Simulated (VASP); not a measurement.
**CmTe: single point with PBEsol**

The system is CmTe.

```
CELL_PARAMETERS angstrom
4.18826 0.00000 0.00000
-2.09413 3.62714 0.00000
0.00000 0.00000 7.73026
ATOMIC_POSITIONS crystal
Cm 0.33333 0.66667 0.25000
Cm 0.66667 0.33333 0.75000
Te 0.00000 0.00000 0.00000
Te 0.00000 0.00000 0.50000
```

```
Program                 : VASP 6.6.1
Task                    : single point
Functional              : PBEsol
Potentials or basis     : VASP PAW PBE potentials, release 64 (Cm, Te)
Cutoff                  : 520 eV
k mesh                  : 8 × 8 × 4
Occupations             : gaussian, width 0.05 eV
Spin                    : collinear spin
Starting moments        : [7.24, 7.24, 0.0, 0.0] μB
Dipole correction       : no
k mesh for the DOS      : 12 × 12 × 6
Occupations for the DOS : tetrahedron
Further INCAR settings  : ALGO = Normal; EDIFF = 1e-06; NBANDS = 36
```

```yaml
Net_moment: 13.80 μB per cell
Site_moments: Cm +6.64; Te -0.04 μB
Valence_electrons_inside_the_program's_atomic_spheres: Cm 16.19; Te 3.51
```

Levels at points of the mesh, in eV from the Fermi level:
Spin up:
```csv
k point,band 28,band 29,band 30,band 31,band 32,band 33,band 34,band 35
"(0.00, 0.00, 0.00)",-1.57,-1.57,-0.99,-0.99,0.27,0.27,0.75,0.75
"(0.50, 0.00, 0.00)",-2.93,-1.77,-1.66,-1.57,0.69,1.27,1.83,1.94
"(0.00, 0.00, 0.50)",-2.27,-2.27,-2.27,0.89,0.89,1.34,1.34,1.34
"(0.50, 0.00, 0.50)",-2.91,-2.44,-2.44,-0.12,-0.12,2.71,2.71,2.72
```
Spin down:
```
           k point  band 15  band 16  band 17  band 18  band 19  band 20
(0.00, 0.00, 0.00)    -2.56    -1.95    -0.45    -0.01     0.19     0.46
(0.50, 0.00, 0.00)    -2.58    -2.35    -1.00     0.07     0.32     0.45
(0.00, 0.00, 0.50)    -2.71    -2.71     0.05     0.05     0.51     0.51
(0.50, 0.00, 0.50)    -3.08    -3.08    -0.24    -0.24     0.41     0.41
```

It took 13 min on 1 thread of Intel(R) Xeon(R) Platinum 8488C (Sapphire Rapids), on a shared host, peak memory 0.63 GiB.

Caveat: the magnetic or orbital state may not be the lowest; spin-orbit coupling is left out, which moves the levels of the heavy elements.
